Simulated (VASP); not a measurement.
Set up this calculation in VASP 6.6.1, as the native input.

| Quantity | Value |
| --- | --- |
| Task | single point |
| Functional | PBEsol |
| Potentials or basis | VASP PAW PBE potentials, release 64 (Sb, Ga_d) |
| Cutoff | 520 eV |
| k mesh | 6 × 5 × 1 |
| Occupations | gaussian, width 0.1 eV |
| Spin | no spin polarisation |
| Dipole correction | yes |
| Further INCAR settings | LREAL = Auto; ALGO = Fast; EDIFF = 1e-06; NBANDS = 98 |

The structure of Ga9Sb10 lies in POSCAR:

```
Ga9Sb10
1.0
    6.1112281928      0.0000000000      0.0000000000
   -3.0556140964      6.8325608325      0.0000000000
    0.0000000000      0.0000000000     27.2986094986
Sb Ga
10 9
Direct
    0.0565865648      0.7918432590      0.2783865238
    0.8259359484      0.0683404027      0.3189408641
    0.4812124122      0.4961236427      0.3738080484
    0.2048995742      0.8959871916      0.4265185277
    0.9002030089      0.3012161414      0.4734952129
    0.5986502680      0.6988510943      0.5264577170
    0.3091221526      0.1040585432      0.5734941837
   -0.0153220815      0.5038528710      0.6261532934
    0.7574756828      0.9317561740      0.6810003262
    0.2640957458      0.2079817406      0.7216834860
    0.8081736561      0.4430245653      0.3160423475
    0.3853350023      0.8074926090      0.3462657587
    0.0889924262      0.1845714611      0.3993138912
    0.7911460979      0.6004484832      0.4490673237
    0.5068247726      0.0000842465      0.4999794362
    0.1906166006      0.3994334750      0.5509373539
    0.9043046234      0.8154009947      0.6006233917
    0.5773933187      0.1925744009      0.6537936967
    0.3643542260      0.5569587040      0.6840386171
```

These files were run (other wordings do the same):

INCAR

```
SYSTEM = Ga9Sb10
  PREC = Accurate
  ENCUT = 520
  EDIFF = 1E-6
  ISMEAR = 0
  SIGMA = 0.1
  LREAL = Auto
  LASPH = .TRUE.
  NELM = 80
  ALGO = Fast
  ISIF = 2
  LWAVE = .FALSE.
  LCHARG = .TRUE.
  LDIPOL = .TRUE.
  IDIPOL = 3
  DIPOL = 0.5 0.5 0.500
  GGA = PS
  LVHAR = .TRUE.
  LVACPOTAV = .TRUE.
  NBANDS = 98
  KPAR = 4
```

KPOINTS

```
Automatic mesh
0
G
  6 5 1
  0 0 0
```

Potentials or basis: VASP PAW PBE potentials, release 64 (Sb, Ga_d).

The run is started by

```bash
$ cat potpaw_PBE.64/Sb/POTCAR potpaw_PBE.64/Ga_d/POTCAR > POTCAR
$ mpirun -np 4 vasp_std > vasp.out
```

It gave:

* Largest force: 0.034 eV/Å
* Band gap on the k mesh: zero (an odd number of electrons rules out a gap without spin polarisation)

Caveat: the PAW data sets were made with another functional, which shifts forces and pressure a little; spin-orbit coupling is left out, which moves the levels of the heavy elements; an odd number of electrons without spin polarisation forces a metal; a magnetic or distorted state may lie lower.

Run time: 30 min on 4 MPI ranks on Oxide Virtual Turin-like Processor, on a shared host, peak memory 1.8 GiB a rank.
